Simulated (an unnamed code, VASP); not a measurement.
# HfO2: VASP beside the unnamed code

```
Hf O
1.0
     0.00000    2.36569    2.55750
     2.74931    0.00000    2.55750
     2.74931    2.36569    0.00000
Hf O
1 2
Direct
  0.00000 0.00000 0.00000
  0.25000 0.25000 0.25000
  0.75000 0.75000 0.75000
```

Change from the starting cell: strain +0.0750 x Voigt [1, -1, 0, 0, 0, 0], atoms carried along.

Alike in both runs: task single point; functional r2SCAN; k mesh 8 × 8 × 8; occupations gaussian, width 0.05 eV; no spin polarisation.

```csv
,VASP,unnamed code
version,VASP 6.6.1,unnamed code
potentials or method,"VASP PAW PBE potentials, release 64 (Hf_pv, O)","scalar-relativistic, plane waves, PAW"
plane-wave cutoff (eV),520,500
valence electrons in the cell,22,38
```

VASP gave:

- gap on the k mesh at the Fermi level (eV): 2.22
- least direct gap on the mesh (eV): 2.68
- pressure (GPa): -9.9
- traceless stress, the component that is largest in VASP (GPa): 37.11

Q: Estimate the unnamed code's values.

A: gap on the k mesh at the Fermi level (eV): 2.23; least direct gap on the mesh (eV): 2.70; pressure (GPa): -6.3; traceless stress, the component that is largest in VASP (GPa): 36.59.

VASP's potentials were made for PBE, not for r2SCAN. VASP's potentials hold 22 valence electrons a cell and the unnamed code's 38, so a difference there can come from the potentials and not from the codes.

Neither program's run includes spin-orbit coupling.

Run times:

- unnamed code: 4.9 s of wall time on 1 thread of an Intel Xeon 6975P-C (Granite Rapids), started by `dft run input.yaml --threads 1 --pin off --max-ram 2560MiB --backend cpu --events-out ev --progress --plain --runs-dir out`.

Each time is that of a single run on a host shared with other jobs, which can slow it. A time includes anything else that the run computed. The unnamed code was a development build.
